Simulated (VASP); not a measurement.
# Ga2AsP (P-4m2) in VASP: a series of runs, part 2 of 2

VASP 6.6.1. Earlier steps stand in the parts before.

## Step 3: Single point, PBE

Input file INCAR:

```
SYSTEM = Ga2AsP
ALGO = Normal
EDIFF = 1E-6
ENCUT = 500
GGA = PE
GGA_COMPAT = .FALSE.
ISIF = 2
ISMEAR = 0
LASPH = .TRUE.
LCHARG = .TRUE.
LELF = .TRUE.
LREAL = .FALSE.
LVHAR = .TRUE.
LWAVE = .FALSE.
NBANDS = 26
NELM = 120
PREC = Accurate
SIGMA = 0.01
```

Input file KPOINTS:

```
Automatic mesh
0
Gamma
  4 4 4
  0.5 0.5 0.5
```

Input file POSCAR:

```
Ga2AsP
1.0
    3.9313280010      0.0000000000      0.0000000000
    0.0000000000      3.9313280010      0.0000000000
    0.0000000000      0.0000000000      5.5531814462
P Ga As
1 2 1
Direct
    0.0000000000      0.0000000000      0.0000000000
    0.0000000000      0.5000000000      0.7585251816
    0.5000000000      0.0000000000      0.2414748184
    0.5000000000      0.5000000000      0.5000000000
```

Potentials or basis: VASP PAW PBE potentials, release 64 (P, Ga_d, As).

Launch:

```console
cat potpaw_PBE.64/P/POTCAR potpaw_PBE.64/Ga_d/POTCAR potpaw_PBE.64/As/POTCAR > POTCAR
mpirun -np 1 vasp_std > vasp.out
```

OUTCAR:

```text
SYSTEM = Ga2AsP
   EDIFF = 1E-6
   ENCUT = 500
   GGA = PE
   ISIF = 2
   ISMEAR = 0
   LASPH = .TRUE.
   LREAL = .FALSE.
   NELM = 120
   PREC = Accurate

 ion  position               nearest neighbor table
   1  0.000  0.000  0.000-   2 2.38   3 2.38   2 2.38   3 2.38
   2  0.000  0.500  0.759-   1 2.38   1 2.38   4 2.43   4 2.43
   3  0.500  0.000  0.241-   1 2.38   1 2.38   4 2.43   4 2.43
   4  0.500  0.500  0.500-   2 2.43   3 2.43   3 2.43   2 2.43

  LATTYP: Found a simple tetragonal cell.
 ALAT       =     3.9313280010
 C/A-ratio  =     1.4125459501

  Lattice vectors:

 A1 = (   3.9313280010,   0.0000000000,   0.0000000000)
 A2 = (   0.0000000000,   3.9313280010,   0.0000000000)
 A3 = (   0.0000000000,   0.0000000000,   5.5531814462)

Analysis of symmetry for initial positions (statically):
=====================================================================
 Subroutine PRICEL returns:
 Original cell was already a primitive cell.

 Routine SETGRP: Setting up the symmetry group for a
 simple tetragonal supercell.

 Subroutine GETGRP returns: Found  8 space group operations
 (whereof  8 operations were pure point group operations)
 out of a pool of 16 trial point group operations.

The static configuration has the point symmetry D_2d.

Analysis of symmetry for dynamics (positions and initial velocities):
=====================================================================
 Subroutine PRICEL returns:
 Original cell was already a primitive cell.

 Routine SETGRP: Setting up the symmetry group for a
 simple tetragonal supercell.

 Subroutine GETGRP returns: Found  8 space group operations
 (whereof  8 operations were pure point group operations)
 out of a pool of 16 trial point group operations.

The dynamic configuration has the point symmetry D_2d.

 Subroutine INISYM returns: Found  8 space group operations
 (whereof  8 operations are pure point group operations),
 and found     1 'primitive' translations

----------------------------------------------------------------------------------------

                                     Primitive cell

  volume of cell :      85.8263

  direct lattice vectors                    reciprocal lattice vectors
     3.931328001  0.000000000  0.000000000     0.254366972  0.000000000  0.000000000
     0.000000000  3.931328001  0.000000000     0.000000000  0.254366972  0.000000000
     0.000000000  0.000000000  5.553181446     0.000000000  0.000000000  0.180076954

  length of vectors
     3.931328001  3.931328001  5.553181446     0.254366972  0.254366972  0.180076954

  position of ions in fractional coordinates (direct lattice)
     0.000000000  0.000000000  0.000000000
     0.000000000  0.500000000  0.758525182
     0.500000000  0.000000000  0.241474818
     0.500000000  0.500000000  0.500000000

  ion indices of the primitive-cell ions
   primitive index   ion index
                 1           1
                 2           2
                 3           3
                 4           4

----------------------------------------------------------------------------------------

 KPOINTS: Automatic mesh

Automatic generation of k-mesh.
 Grid dimensions read from file:
 generate k-points for:    4    4    4

 Generating k-lattice:

  Cartesian coordinates                     Fractional coordinates (reciprocal lattice)
     0.063591743  0.000000000  0.000000000     0.250000000  0.000000000  0.000000000
     0.000000000  0.063591743  0.000000000     0.000000000  0.250000000  0.000000000
     0.000000000  0.000000000  0.045019239     0.000000000  0.000000000  0.250000000

  Length of vectors
     0.063591743  0.063591743  0.045019239

  Shift w.r.t. Gamma in fractional coordinates (k-lattice)
     0.500000000  0.500000000  0.500000000

 Subroutine IBZKPT returns following result:
 ===========================================

 Found      6 irreducible k-points:

 Following reciprocal coordinates:
            Coordinates               Weight
  0.125000  0.125000  0.125000      8.000000
  0.375000  0.125000  0.125000     16.000000
  0.375000  0.375000  0.125000      8.000000
  0.125000  0.125000  0.375000      8.000000
  0.375000  0.125000  0.375000     16.000000
  0.375000  0.375000  0.375000      8.000000
   k-points           NKPTS =      6   k-points in BZ     NKDIM =      6   number of bands    NBANDS=     26
   number of dos      NEDOS =    301   number of ions     NIONS =      4
   total plane-waves  NPLWV =  36000
   dimension x,y,z NGX =    30 NGY =   30 NGZ =   40
   dimension x,y,z NGXF=    60 NGYF=   60 NGZF=   80
   ions per type =               1   2   1
   NGX,Y,Z   is equivalent  to a cutoff of  12.69, 12.69, 11.97 a.u.
   NGXF,Y,Z  is equivalent  to a cutoff of  25.37, 25.37, 23.95 a.u.
 SYSTEM =  Ga2AsP
   PREC   = accura    normal or accurate (medium, high low for compatibility)
   ISTART =      0    job   : 0-new  1-cont  2-samecut
   ICHARG =      2    charge: 1-file 2-atom 10-const
   ISPIN  =      1    spin polarized calculation?
   LNONCOLLINEAR =      F non collinear calculations
   LSORBIT =      F    spin-orbit coupling
   LASPH  =      T    aspherical Exc in radial PAW
   ENCUT  =  500.0 eV  36.75 Ry    6.06 a.u.   7.17  7.17 10.12*2*pi/ulx,y,z
   NELM   =    120;   NELMIN=  2; NELMDL= -5     # of ELM steps
   EDIFF  = 0.1E-05   stopping-criterion for ELM
   LREAL  =      F    real-space projection
   EDIFFG = 0.1E-04   stopping-criterion for IOM
   NSW    =      0    number of steps for IOM
   IBRION =     -1    ionic relax: 0-MD 1-quasi-New 2-CG
   NFREE  =      0    steps in history (QN), initial steepest desc. (CG)
   ISIF   =      2    stress and relaxation
   ISYM   =      2    0-nonsym 1-usesym 2-fastsym
   POTIM  = 0.5000    time-step for ionic-motion
   TEBEG  =    0.0;   TEEND  =   0.0 temperature during run
   PSTRESS=    0.0 pullay stress
   NELECT =      36.0000    total number of electrons
   NUPDOWN=      -1.0000    fix difference up-down
   EMIN   =  10.00;   EMAX   =-10.00  energy-range for DOS
   EFERMI =   0.00;   METHOD = LEGACY
   ISMEAR =     0;   SIGMA  =   0.01  broadening in eV -4-tet -1-fermi 0-gaus
   EFERMI_NEDOS =   21; number of points for ismear=-14 and -15
   IALGO  =     38    algorithm
   IMIX   =      4    mixing-type and parameters
     AMIX     =   0.40;   BMIX     =  1.00
     AMIX_MAG =   1.60;   BMIX_MAG =  1.00
  volume/ion in A,a.u.               =      21.46       144.80
  Fermi-wavevector in a.u.,A,eV,Ry     =   1.225469  2.315800 20.432866  1.501773
  Thomas-Fermi vector in A             =   2.360505
   LORBIT       =      0    0 simple, 1 ext, 2 COOP (PROOUT), +10 PAW based schemes
   GGA     = PE    functional components
   LHFCALC =     F    Hartree Fock is set to
   AEXX    =    0.0000 exact exchange contribution
   IVDW    =     0    specifies the selected vdW correction
   LEPSILON=     F    determine dielectric tensor
   LRPA    =     F    only Hartree local field effects (RPA)
 non-spin polarized calculation
 Gauss-broadening in eV      SIGMA  =   0.01
  energy-cutoff  :      500.00
  volume of cell :       85.83
 maximum number of plane-waves:      2192
 NGX is ok and might be reduce to    30
   NGX = 15   NGY = 15   NGZ = 21

 number of electron      35.9999989 magnetization

 Free energy of the ion-electron system (eV)
  ---------------------------------------------------
  ext. energy  EPLUGINS =         0.00000000
  ---------------------------------------------------
  free energy    TOTEN  =       -17.43666003 eV

  energy without entropy =      -17.43666003  energy(sigma->0) =      -17.43666003

 E-fermi :   3.9060     XC(G=0):  -9.7051

 val. band max:        3.8537111802   @ k =   0.1250   0.1250   0.1250
 cond. band min:       6.1015075460   @ k =   0.3750   0.3750   0.1250
 fundamental gap:      2.2477963657
 Fermi energy:         3.9059830761

 k-point     1 :       0.1250    0.1250    0.1250
  band No.  band energies     occupation
      1     -10.5375      2.00000
      2     -10.4555      2.00000
      3     -10.4269      2.00000
      4     -10.4224      2.00000
      5     -10.3873      2.00000
      6     -10.3791      2.00000
[... 18 lines left out ...]
     25      11.5805      0.00000
     26      12.4425      0.00000
[... 122 lines left out ...]
      4     -10.3937      2.00000
      5     -10.3914      2.00000
      6     -10.3853      2.00000
[... 18 lines left out ...]
     25      11.8159      0.00000
     26      12.5481      0.00000

------------------------ aborting loop because EDIFF is reached ----------------------------------------

  FORCE on cell =-STRESS in cart. coord.  units (eV):
  Direction    XX          YY          ZZ          XY          YZ          ZX
  --------------------------------------------------------------------------------------
  -------------------------------------------------------------------------------------
  Total        1.1808171      1.1808171      1.7959116      0.0000000      0.0000000      0.0000000
  in kB       22.0431068     22.0431068     33.5254880      0.0000000      0.0000000      0.0000000
  external PRESSURE =      25.8705672 kB  Pullay stress =       0.0000000 kB

 VOLUME and BASIS-vectors are now :
 -----------------------------------------------------------------------------
  energy-cutoff  :      500.00
  volume of cell :       85.83
      direct lattice vectors                 reciprocal lattice vectors
     3.931328001  0.000000000  0.000000000     0.254366972  0.000000000  0.000000000
     0.000000000  3.931328001  0.000000000     0.000000000  0.254366972  0.000000000
     0.000000000  0.000000000  5.553181446     0.000000000  0.000000000  0.180076954

 POSITION                                       TOTAL-FORCE (eV/Angst)
 -----------------------------------------------------------------------------------
      0.00000      0.00000      0.00000         0.000000     -0.000000      0.000000
      0.00000      1.96566      4.21223         0.000000     -0.000000      0.075326
      1.96566      0.00000      1.34095         0.000000     -0.000000     -0.075326
      1.96566      1.96566      2.77659         0.000000      0.000000      0.000000
 -----------------------------------------------------------------------------------
    total drift:                                0.000000      0.000000     -0.000000

  FREE ENERGIE OF THE ION-ELECTRON SYSTEM (eV)
  ---------------------------------------------------
  free  energy   TOTEN  =       -17.4366600290 eV

  energy  without entropy=      -17.4366600290  energy(sigma->0) =      -17.43666003
```

stdout:

```text
POSCAR found type information on POSCAR P GaAs
 POSCAR found :  3 types and       4 ions
 scaLAPACK will be used
 LDA part: xc-table for (Slater+PW92), standard interpolation
 POSCAR, INCAR and KPOINTS ok, starting setup
 FFT: planning ... GRIDC
 FFT: planning ... GRID_SOFT
 FFT: planning ... GRID
 WAVECAR not read
 entering main loop
```

Run time: 16 s. Hardware: 1 thread of Intel Xeon Platinum 8259CL at 2.50GHz (Skylake/Cascade Lake), shared host; peak memory 0.18 GiB.

Results:

| Property | Result |
| --- | --- |
| Free energy | -17.4367 eV |
| Pressure | 2.6 GPa |
| Largest force | 0.075 eV/Å |
| Band gap on the k mesh | 2.25 eV (least direct gap 2.84 eV) |

Forces in eV/Å, atoms in the order of the input:
```
P    0.000  0.000  0.000
Ga   0.000  0.000  0.075
Ga   0.000  0.000 -0.075
As   0.000  0.000  0.000
```

Levels at points of the mesh, in eV from the valence-band top:
```csv
k point,band 15,band 16,band 17,band 18,band 19,band 20,band 21,band 22
"(0.12, 0.12, 0.12)",-2.53,-1.77,-0.46,0.00,2.84,3.16,3.33,3.89
```

Caveat: a shifted mesh leaves out Γ, where band edges can lie.

## Step 4: Single point, PBE

Input file INCAR:

```
  PREC = Accurate
  ENCUT = 500
  EDIFF = 1E-6
  ISMEAR = 1
  SIGMA = 0.05
  LREAL = False
  LASPH = True
  NELM = 120
  ALGO = Normal
  ISIF = 2
  LWAVE = False
  LCHARG = True
  GGA = PE
  LELF = True
  LVHAR = True
  NBANDS = 26
  GGA_COMPAT = False
```

Input file KPOINTS:

```
Automatic mesh
0
Gamma
  4 4 4
```

POSCAR is that of step 3.

Launch:

```console
cat potpaw_PBE.64/P/POTCAR potpaw_PBE.64/Ga_d/POTCAR potpaw_PBE.64/As/POTCAR > POTCAR
mpirun -np 1 vasp_std > vasp.out
```

Wall time 34 s (1 thread of Intel Xeon Platinum 8259CL at 2.50GHz (Skylake/Cascade Lake), shared host); peak memory 0.19 GiB.

Results (log left out):

```
Free energy            : -17.2268 eV
Pressure               : 2.8 GPa
Largest force          : 0.068 eV/Å
Band gap on the k mesh : 1.08 eV
```

Forces in eV/Å, atoms in the order of the input:
```
P    0.000  0.000  0.000
Ga   0.000  0.000  0.068
Ga   0.000  0.000 -0.068
As   0.000  0.000  0.000
```

Stress tensor (GPa, compression positive):
```
3.10 0.00 0.00
0.00 3.10 0.00
0.00 0.00 2.24
```

Levels at points of the mesh, in eV from the valence-band top:
```tsv
k point	band 15	band 16	band 17	band 18	band 19	band 20	band 21	band 22
(0.00, 0.00, 0.00)	-2.74	-0.03	0.00	0.00	1.08	1.54	1.65	3.77
(0.50, 0.00, 0.00)	-3.41	-3.37	-1.52	-0.96	2.65	3.16	5.54	5.58
(0.50, 0.50, 0.00)	-2.82	-2.69	-2.69	-2.58	1.28	1.71	1.71	1.78
(0.00, 0.00, 0.50)	-1.97	-1.97	-1.46	-1.46	1.82	2.20	3.42	3.55
(0.50, 0.00, 0.50)	-1.46	-1.18	-1.13	-0.86	1.26	1.29	4.43	4.56
(0.50, 0.50, 0.50)	-3.57	-3.57	-3.43	-3.39	4.66	4.70	4.70	4.72
```

A k mesh can miss the band edges.

## Step 5: Single point, r2SCAN

POSCAR is that of step 4.

Input file INCAR.step1:

```
SYSTEM = Ga2AsP
  ALGO = Normal
  EDIFF = 1E-5
  ENCUT = 550
  GGA = PE
  GGA_COMPAT = .FALSE.
  ISMEAR = 0
  LASPH = .TRUE.
  LCHARG = .FALSE.
  LREAL = .FALSE.
  LWAVE = .TRUE.
  NBANDS = 26
  NELM = 120
  PREC = Accurate
  SIGMA = 0.01
```

Input file INCAR.step2:

```
SYSTEM = Ga2AsP
  ALGO = Normal
  EDIFF = 1E-6
  ENCUT = 550
  GGA_COMPAT = .FALSE.
  ISIF = 2
  ISMEAR = 0
  ISTART = 1
  LASPH = .TRUE.
  LCHARG = .TRUE.
  LELF = .TRUE.
  LMIXTAU = .TRUE.
  LREAL = .FALSE.
  LVHAR = .TRUE.
  LWAVE = .FALSE.
  METAGGA = R2SCAN
  NBANDS = 26
  NELM = 120
  PREC = Accurate
  SIGMA = 0.01
```

Input file KPOINTS:

```
k-points
0
G
  4 4 4
  0 0 0
```

Launch:

```console
cat potpaw_PBE.64/P/POTCAR potpaw_PBE.64/Ga_d/POTCAR potpaw_PBE.64/As/POTCAR > POTCAR
cp INCAR.step1 INCAR
mpirun -np 1 vasp_std > vasp.out
cp INCAR.step2 INCAR
mpirun -np 1 vasp_std > vasp.out
```

It took 2 min on 1 thread of Intel Xeon Platinum 8259CL at 2.50GHz (Skylake/Cascade Lake), shared host; peak memory 0.22 GiB.

Results (log left out):

* Free energy: -48.3866 eV
* Pressure: 0.1 GPa
* Largest force: 0.023 eV/Å
* Band gap on the k mesh: 1.55 eV

Forces on the atoms (eV/Å):
```
P    0.000  0.000  0.000
Ga   0.000  0.000  0.023
Ga   0.000  0.000 -0.023
As   0.000  0.000  0.000
```

Stress tensor (GPa, compression positive):
```
 0.38  0.00  0.00
 0.00  0.38  0.00
 0.00  0.00 -0.39
```

Levels at points of the mesh, in eV from the valence-band top:
| k point | band 15 | band 16 | band 17 | band 18 | band 19 | band 20 | band 21 | band 22 |
| --- | --- | --- | --- | --- | --- | --- | --- | --- |
| (0.00, 0.00, 0.00) | -2.84 | -0.03 | 0.00 | 0.00 | 1.55 | 1.85 | 1.94 | 4.08 |
| (0.50, 0.00, 0.00) | -3.51 | -3.46 | -1.58 | -1.00 | 3.01 | 3.53 | 6.00 | 6.02 |
| (0.50, 0.50, 0.00) | -2.92 | -2.79 | -2.79 | -2.68 | 1.55 | 2.00 | 2.00 | 2.06 |
| (0.00, 0.00, 0.50) | -2.04 | -2.04 | -1.51 | -1.51 | 2.11 | 2.50 | 3.80 | 3.97 |
| (0.50, 0.00, 0.50) | -1.51 | -1.22 | -1.17 | -0.90 | 1.63 | 1.66 | 4.78 | 4.88 |
| (0.50, 0.50, 0.50) | -3.68 | -3.68 | -3.53 | -3.49 | 4.98 | 5.08 | 5.12 | 5.12 |

Caveat: the PAW data sets were made with another functional, which shifts forces and pressure a little. A k mesh can miss the band edges.

## Step 6: Single point, HSE06

POSCAR is that of step 5.

Input file INCAR.step1:

```
SYSTEM = Ga2AsP
PREC     = Accurate       ! precision mode
ENCUT    = 400            ! plane-wave cutoff, eV
EDIFF    = 1E-5           ! SCF threshold, eV
ISMEAR   = 0              ! smearing method
SIGMA    = 0.01           ! smearing width, eV
LREAL    = .False.        ! projectors in reciprocal space
LASPH    = .True.         ! aspherical terms in the spheres
NELM     = 120            ! most SCF steps
ALGO     = Normal         ! electronic algorithm
ISIF     = 2              ! what is computed and relaxed
LWAVE    = .True.         ! write WAVECAR
LCHARG   = .False.        ! write CHGCAR
GGA      = PE             ! functional
NBANDS   = 26             ! bands
GGA_COMPAT= .False.
```

Input file INCAR.step2:

```
SYSTEM = Ga2AsP
PREC     = Accurate       ! precision mode
ENCUT    = 400            ! plane-wave cutoff, eV
EDIFF    = 1E-6           ! SCF threshold, eV
ISMEAR   = 0              ! smearing method
SIGMA    = 0.01           ! smearing width, eV
LREAL    = .False.        ! projectors in reciprocal space
LASPH    = .True.         ! aspherical terms in the spheres
NELM     = 120            ! most SCF steps
ALGO     = Normal         ! electronic algorithm
ISIF     = 2              ! what is computed and relaxed
LWAVE    = .False.        ! write WAVECAR
LCHARG   = .False.        ! write CHGCAR
GGA      = PE             ! functional
LHFCALC  = .True.         ! exact exchange
HFSCREEN = 0.2079         ! screening, 1/A
PRECFOCK = Normal       
ISTART   = 1            
NBANDS   = 26             ! bands
GGA_COMPAT= .False.
```

Input file KPOINTS:

```
regular mesh
0
Gamma
  4 4 2
  0 0 0
```

Potentials or basis: VASP PAW PBE potentials, release 64 (P, Ga_d, As).

Launch:

```console
cat potpaw_PBE.64/P/POTCAR potpaw_PBE.64/Ga_d/POTCAR potpaw_PBE.64/As/POTCAR > POTCAR
cp INCAR.step1 INCAR
mpirun -np 1 vasp_std > vasp.out
cp INCAR.step2 INCAR
mpirun -np 1 vasp_std > vasp.out
```

It took 19 min on 1 thread of Intel Xeon Platinum 8259CL at 2.50GHz (Skylake/Cascade Lake), shared host; peak memory 0.3 GiB.

Results (log left out):

```yaml
Free_energy: -20.5165 eV
Pressure: 0.3 GPa
Band_gap_on_the_k_mesh: 1.92 eV (least direct gap 1.98 eV)
```

Forces in eV/Å, atoms in the order of the input:
```
P    0.000  0.000  0.000
Ga   0.000  0.000  0.002
Ga   0.000  0.000 -0.002
As   0.000  0.000  0.000
```

Stress tensor (GPa, compression positive):
```
 0.63  0.00  0.00
 0.00  0.63  0.00
 0.00  0.00 -0.33
```

Levels at points of the mesh, in eV from the valence-band top:
```tsv
k point	band 14	band 15	band 16	band 17	band 18	band 19	band 20	band 21	band 22	band 23
(0.00, 0.00, 0.00)	-2.97	-2.97	-0.01	0.00	0.00	1.98	2.25	2.39	4.63	4.63
(0.50, 0.00, 0.00)	-5.85	-3.64	-3.62	-1.64	-1.03	3.53	4.04	6.54	6.54	6.71
(0.50, 0.50, 0.00)	-7.37	-3.06	-2.91	-2.91	-2.77	1.92	2.42	2.44	2.44	11.30
(0.00, 0.00, 0.50)	-4.03	-2.13	-2.13	-1.56	-1.56	2.59	2.93	4.31	4.43	7.62
(0.50, 0.00, 0.50)	-7.10	-1.58	-1.26	-1.19	-0.92	2.10	2.11	5.33	5.41	5.58
(0.50, 0.50, 0.50)	-7.13	-3.86	-3.86	-3.69	-3.62	5.45	5.52	5.77	5.77	6.76
```

Caveat: the k points lie up to 0.57 Å⁻¹ apart; the PAW data sets were made with another functional, which shifts forces and pressure a little. A k mesh can miss the band edges.

## Step 7: Summary

```tsv
level	potentials or basis	k mesh	cutoff (eV)	smearing	grid for exact exchange (PRECFOCK)	share of exact exchange	screening parameter	gap on the mesh (eV)	pressure (GPa)	largest force (eV/Å)
LDA	VASP PAW LDA potentials, release 64 (P, Ga_d, As)	4 × 4 × 4	500	gaussian 0.01 eV	-	-	-	0.89	-2.2	0.02
PBE	VASP PAW PBE potentials, release 64 (P, Ga_d, As)	4 × 4 × 4, shifted	500	gaussian 0.01 eV	-	-	-	2.25	2.6	0.08
PBE	VASP PAW PBE potentials, release 64 (P, Ga_d, As)	4 × 4 × 4	500	methfessel-paxton 0.05 eV	-	-	-	1.08	2.8	0.07
r2SCAN	VASP PAW PBE potentials, release 64 (P, Ga_d, As)	4 × 4 × 4	550	gaussian 0.01 eV	-	-	-	1.55	0.1	0.02
HSE06	VASP PAW PBE potentials, release 64 (P, Ga_d, As)	4 × 4 × 2	400	gaussian 0.01 eV	Normal	0.25	0.2079 1/Å	1.92	0.3	-
```

Alike in all rows: task single point; no spin polarisation; cell as given.

Caveats: some runs use coarse meshes; the PAW data sets were made with another functional, which shifts forces and pressure a little (at least some runs); a shifted mesh leaves out Γ, where band edges can lie (at least some runs).

Absolute energies hang on the potentials; compare differences alone.
